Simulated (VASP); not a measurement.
# SnS2 in VASP: single point with PBE+D4

Aim: the single point of SnS2 with PBE+D4.

All numbers are computed with VASP 6.6.1; they aren't measurements. Logs are shortened: lines on timing, memory, paths and dates and some standing lists are left out, and cuts for length are marked.

## (1) The cell of the first run

The cell holds a slab with vacuum, 3 atoms: a = 3.713 Å, b = 3.713 Å, c = 24.320 Å, α = 90.00°, β = 90.00°, γ = 120.00°.

## (2) Single point, PBE+D4

INCAR

```
SYSTEM = SnS2
PREC     = Accurate       ! precision mode
ENCUT    = 400            ! plane-wave cutoff, eV
EDIFF    = 1E-6           ! SCF threshold, eV
ISMEAR   = 0              ! smearing method
SIGMA    = 0.04           ! smearing width, eV
LREAL    = .FALSE.        ! projectors in reciprocal space
LASPH    = .TRUE.         ! aspherical terms in the spheres
NELM     = 120            ! most SCF steps
ALGO     = Normal         ! electronic algorithm
ISIF     = 2              ! what is computed and relaxed
LWAVE    = .FALSE.        ! write WAVECAR
LCHARG   = .FALSE.        ! write CHGCAR
LDIPOL   = .TRUE.       
IDIPOL   = 3            
DIPOL    = 0.5 0.5 0.361
GGA      = PE             ! functional
IVDW     = 13             ! dispersion correction
NBANDS   = 20             ! bands
GGA_COMPAT= .FALSE.      
NELMDL   = -8
```

KPOINTS

```
Automatic mesh
0
G
  12 12 1
  0 0 0
```

POSCAR

```
SnS2
1.0
    3.7126624175      0.0000000000      0.0000000000
   -1.8563312088      3.2152599692      0.0000000000
    0.0000000000      0.0000000000     24.3200000000
S Sn
2 1
Direct
    0.3333333333      0.6666666667      0.3010064266
    0.6666666667      0.3333333333      0.4215895250
    0.0000000000      0.0000000000      0.3612821075
```

Potentials or basis: VASP PAW PBE potentials, release 64 (S, Sn_d).

On the command line:

```console
$ cat potpaw_PBE.64/S/POTCAR potpaw_PBE.64/Sn_d/POTCAR > POTCAR
$ mpirun -np 1 vasp_std > vasp.out
```

OUTCAR:

```text
SYSTEM = SnS2
   PREC = Accurate
   ENCUT = 400
   EDIFF = 1E-6
   ISMEAR = 0
   LREAL = .FALSE.
   LASPH = .TRUE.
   NELM = 120
   ISIF = 2
   GGA = PE
   IVDW = 13
   NELMDL = -8

 ion  position               nearest neighbor table
   1  0.333  0.667  0.301-   3 2.60   3 2.60   3 2.60
   2  0.667  0.333  0.422-   3 2.60   3 2.60   3 2.60
   3  0.000  0.000  0.361-   1 2.60   1 2.60   1 2.60   2 2.60   2 2.60   2 2.60

  LATTYP: Found a hexagonal cell.
 ALAT       =     3.7126624175
 C/A-ratio  =     6.5505551718

  Lattice vectors:

 A1 = (   3.7126624175,   0.0000000000,   0.0000000000)
 A2 = (  -1.8563312088,   3.2152599692,   0.0000000000)
 A3 = (   0.0000000000,   0.0000000000,  24.3200000000)

Analysis of symmetry for initial positions (statically):
=====================================================================
 Subroutine PRICEL returns:
 Original cell was already a primitive cell.

 Routine SETGRP: Setting up the symmetry group for a
 hexagonal supercell.

 Subroutine GETGRP returns: Found  6 space group operations
 (whereof  6 operations were pure point group operations)
 out of a pool of 24 trial point group operations.

The static configuration has the point symmetry C_3v.

Analysis of symmetry for dynamics (positions and initial velocities):
=====================================================================
 Subroutine PRICEL returns:
 Original cell was already a primitive cell.

 Routine SETGRP: Setting up the symmetry group for a
 hexagonal supercell.

 Subroutine GETGRP returns: Found  6 space group operations
 (whereof  6 operations were pure point group operations)
 out of a pool of 24 trial point group operations.

The dynamic configuration has the point symmetry C_3v.

 Subroutine INISYM returns: Found  6 space group operations
 (whereof  6 operations are pure point group operations),
 and found     1 'primitive' translations

----------------------------------------------------------------------------------------

                                     Primitive cell

  volume of cell :     290.3121

  direct lattice vectors                    reciprocal lattice vectors
     3.712662417  0.000000000  0.000000000     0.269348486  0.155508421  0.000000000
    -1.856331209  3.215259969  0.000000000     0.000000000  0.311016841  0.000000000
     0.000000000  0.000000000 24.320000000     0.000000000  0.000000000  0.041118421

  length of vectors
     3.712662417  3.712662417 24.320000000     0.311016841  0.311016841  0.041118421

  position of ions in fractional coordinates (direct lattice)
     0.333333333  0.666666667  0.301006427
     0.666666667  0.333333333  0.421589525
     0.000000000  0.000000000  0.361282108

  ion indices of the primitive-cell ions
   primitive index   ion index
                 1           1
                 2           2
                 3           3

----------------------------------------------------------------------------------------

 KPOINTS: Automatic mesh

Automatic generation of k-mesh.
 Grid dimensions read from file:
 generate k-points for:   12   12    1

 Generating k-lattice:

  Cartesian coordinates                     Fractional coordinates (reciprocal lattice)
     0.022445707  0.012959035  0.000000000     0.083333333  0.000000000  0.000000000
     0.000000000  0.025918070  0.000000000     0.000000000  0.083333333  0.000000000
     0.000000000  0.000000000  0.041118421     0.000000000  0.000000000  1.000000000

  Length of vectors
     0.025918070  0.025918070  0.041118421

  Shift w.r.t. Gamma in fractional coordinates (k-lattice)
     0.000000000  0.000000000  0.000000000

 Subroutine IBZKPT returns following result:
 ===========================================

 Found     19 irreducible k-points:

 Following reciprocal coordinates:
            Coordinates               Weight
  0.000000  0.000000  0.000000      1.000000
  0.083333 -0.000000  0.000000      6.000000
  0.166667  0.000000  0.000000      6.000000
  0.250000 -0.000000  0.000000      6.000000
  0.333333  0.000000  0.000000      6.000000
  0.416667 -0.000000  0.000000      6.000000
[... 11 lines left out ...]
  0.333333  0.250000  0.000000     12.000000
  0.333333  0.333333  0.000000      2.000000
   k-points           NKPTS =     19   k-points in BZ     NKDIM =     19   number of bands    NBANDS=     20
   number of dos      NEDOS =    301   number of ions     NIONS =      3
   total plane-waves  NPLWV =  92160
   dimension x,y,z NGX =    24 NGY =   24 NGZ =  160
   dimension x,y,z NGXF=    48 NGYF=   48 NGZF=  320
   ions per type =               2   1
   NGX,Y,Z   is equivalent  to a cutoff of  10.75, 10.75, 10.94 a.u.
   NGXF,Y,Z  is equivalent  to a cutoff of  21.49, 21.49, 21.87 a.u.
 SYSTEM =  SnS2
   PREC   = accura    normal or accurate (medium, high low for compatibility)
   ISTART =      0    job   : 0-new  1-cont  2-samecut
   ICHARG =      2    charge: 1-file 2-atom 10-const
   ISPIN  =      1    spin polarized calculation?
   LNONCOLLINEAR =      F non collinear calculations
   LSORBIT =      F    spin-orbit coupling
   LASPH  =      T    aspherical Exc in radial PAW
   ENCUT  =  400.0 eV  29.40 Ry    5.42 a.u.   6.05  6.05 39.66*2*pi/ulx,y,z
   NELM   =    120;   NELMIN=  2; NELMDL= -8     # of ELM steps
   EDIFF  = 0.1E-05   stopping-criterion for ELM
   LREAL  =      F    real-space projection
   EDIFFG = 0.1E-04   stopping-criterion for IOM
   NSW    =      0    number of steps for IOM
   IBRION =     -1    ionic relax: 0-MD 1-quasi-New 2-CG
   NFREE  =      0    steps in history (QN), initial steepest desc. (CG)
   ISIF   =      2    stress and relaxation
   ISYM   =      2    0-nonsym 1-usesym 2-fastsym
   POTIM  = 0.5000    time-step for ionic-motion
   TEBEG  =    0.0;   TEEND  =   0.0 temperature during run
   PSTRESS=    0.0 pullay stress
   NELECT =      26.0000    total number of electrons
   NUPDOWN=      -1.0000    fix difference up-down
   EMIN   =  10.00;   EMAX   =-10.00  energy-range for DOS
   EFERMI =   0.00;   METHOD = LEGACY
   ISMEAR =     0;   SIGMA  =   0.04  broadening in eV -4-tet -1-fermi 0-gaus
   EFERMI_NEDOS =   21; number of points for ismear=-14 and -15
   IALGO  =     38    algorithm
   IMIX   =      4    mixing-type and parameters
     AMIX     =   0.40;   BMIX     =  1.00
     AMIX_MAG =   1.60;   BMIX_MAG =  1.00
  volume/ion in A,a.u.               =      96.77       653.04
  Fermi-wavevector in a.u.,A,eV,Ry     =   0.732449  1.384128  7.299281  0.536482
  Thomas-Fermi vector in A             =   1.824915
   LORBIT       =      0    0 simple, 1 ext, 2 COOP (PROOUT), +10 PAW based schemes
   GGA     = PE    functional components
   LHFCALC =     F    Hartree Fock is set to
   AEXX    =    0.0000 exact exchange contribution
   IVDW    =    13    specifies the selected vdW correction
   LEPSILON=     F    determine dielectric tensor
   LRPA    =     F    only Hartree local field effects (RPA)
 non-spin polarized calculation
 Gauss-broadening in eV      SIGMA  =   0.04
  energy-cutoff  :      400.00
  volume of cell :      290.31
 maximum number of plane-waves:      5358
   NGX = 13   NGY = 13   NGZ = 79

 dipolmoment           0.000000      0.000000     -0.000002 electrons x Angstroem

 number of electron      26.0000015 magnetization

 dipolmoment           0.000000      0.000000      0.000141 electrons x Angstroem

 Free energy of the ion-electron system (eV)
  ---------------------------------------------------
  ext. energy  EPLUGINS =         0.00000000
  ---------------------------------------------------
  free energy    TOTEN  =       -13.21223011 eV

  energy without entropy =      -13.21223011  energy(sigma->0) =      -13.21223011

 E-fermi :  -3.9665     XC(G=0):  -2.7022

 val. band max:       -4.1985622633   @ k =   0.1667   0.0000   0.0000
 cond. band min:      -2.5951230923   @ k =   0.5000  -0.0000   0.0000
 fundamental gap:      1.6034391709
 Fermi energy:        -3.9664630334

 k-point     1 :       0.0000    0.0000    0.0000
  band No.  band energies     occupation
      1     -24.9079      2.00000
      2     -24.9079      2.00000
      3     -24.8760      2.00000
      4     -24.8515      2.00000
      5     -24.8515      2.00000
      6     -17.4146      2.00000
[... 12 lines left out ...]
     19       2.2724      0.00000
     20       2.8489      0.00000

 k-point     2 :       0.0833   -0.0000    0.0000
  band No.  band energies     occupation
      1     -24.9116      2.00000
      2     -24.9045      2.00000
      3     -24.8734      2.00000
      4     -24.8537      2.00000
      5     -24.8511      2.00000
      6     -17.3416      2.00000
[... 12 lines left out ...]
     19       2.4276      0.00000
     20       2.9686      0.00000

 k-point     3 :       0.1667    0.0000    0.0000
  band No.  band energies     occupation
      1     -24.9230      2.00000
      2     -24.8962      2.00000
      3     -24.8671      2.00000
      4     -24.8576      2.00000
      5     -24.8491      2.00000
      6     -17.1268      2.00000
[... 12 lines left out ...]
     19       2.8245      0.00000
     20       3.2988      0.00000

 k-point     4 :       0.2500   -0.0000    0.0000
  band No.  band energies     occupation
      1     -24.9399      2.00000
      2     -24.8882      2.00000
      3     -24.8698      2.00000
      4     -24.8503      2.00000
      5     -24.8428      2.00000
      6     -16.7852      2.00000
[... 314 lines left out ...]
 k-point    18 :       0.3333    0.2500    0.0000
  band No.  band energies     occupation
      1     -24.9454      2.00000
      2     -24.9120      2.00000
      3     -24.8603      2.00000
      4     -24.8408      2.00000
      5     -24.8288      2.00000
      6     -15.4338      2.00000
[... 12 lines left out ...]
     19       4.8677      0.00000
     20       5.1987      0.00000

 k-point    19 :       0.3333    0.3333    0.0000
  band No.  band energies     occupation
      1     -24.9292      2.00000
      2     -24.9292      2.00000
      3     -24.8480      2.00000
      4     -24.8480      2.00000
      5     -24.8328      2.00000
      6     -15.1974      2.00000
[... 12 lines left out ...]
     19       4.9807      0.00000
     20       4.9834      0.00000

------------------------ aborting loop because EDIFF is reached ----------------------------------------

 vacuum level on the upper side and lower side of the slab       (xc-potential included)        -0.011        -0.013

  DFT-D4 for vdW energy calculation

  Edisp (eV):   -0.78347

  FORCE on cell =-STRESS in cart. coord.  units (eV):
  Direction    XX          YY          ZZ          XY          YZ          ZX
  --------------------------------------------------------------------------------------
  -------------------------------------------------------------------------------------
  Total      -0.97818    -0.97818    -0.06771     0.00000     0.00000     0.00000
  in kB      -5.39838    -5.39838    -0.37370     0.00000     0.00000     0.00000
  external pressure =       -3.72 kB  Pullay stress =        0.00 kB

 VOLUME and BASIS-vectors are now :
 -----------------------------------------------------------------------------
  energy-cutoff  :      400.00
  volume of cell :      290.31
      direct lattice vectors                 reciprocal lattice vectors
     3.712662417  0.000000000  0.000000000     0.269348486  0.155508421  0.000000000
    -1.856331209  3.215259969  0.000000000     0.000000000  0.311016841  0.000000000
     0.000000000  0.000000000 24.320000000     0.000000000  0.000000000  0.041118421

 POSITION                                       TOTAL-FORCE (eV/Angst)
 -----------------------------------------------------------------------------------
     -0.00000      2.14351      7.32048        -0.000000      0.000000      0.014773
      1.85633      1.07175     10.25306         0.000000     -0.000000     -0.021948
      0.00000      0.00000      8.78638        -0.000000      0.000000      0.007174
 -----------------------------------------------------------------------------------
    total drift:                               -0.000000     -0.000000      0.000223

  FREE ENERGIE OF THE ION-ELECTRON SYSTEM (eV)
  ---------------------------------------------------
  free  energy   TOTEN  =       -13.9957010559 eV

  energy  without entropy=      -13.9957010559  energy(sigma->0) =      -13.99570106

 vacuum level on the upper side and lower side of the slab         2.586         2.585
```

It took 92 s on 1 thread of Intel Xeon 8481C, shared host; peak memory 0.31 GiB.

What came out:

```
Free energy                : -13.9957 eV
Largest force              : 0.022 eV/Å
Band gap on the k mesh     : 1.60 eV (least direct gap 1.82 eV)
Dispersion energy per atom : -0.261 eV
```

Forces on the atoms (eV/Å):
```
S    0.000  0.000  0.015
S    0.000  0.000 -0.022
Sn   0.000  0.000  0.007
```

Levels at points of the mesh, in eV from the valence-band top:
```csv
k point,band 9,band 10,band 11,band 12,band 13,band 14,band 15,band 16,band 17,band 18
"(0.00, 0.00, 0.00)",-0.68,-0.48,-0.48,-0.11,-0.11,2.32,3.77,5.40,5.40,6.45
"(0.50, 0.00, 0.00)",-4.12,-2.19,-1.87,-0.39,-0.22,1.60,4.82,6.49,6.55,6.69
```

Caveat: spin-orbit coupling is left out, which moves the levels of the heavy elements.
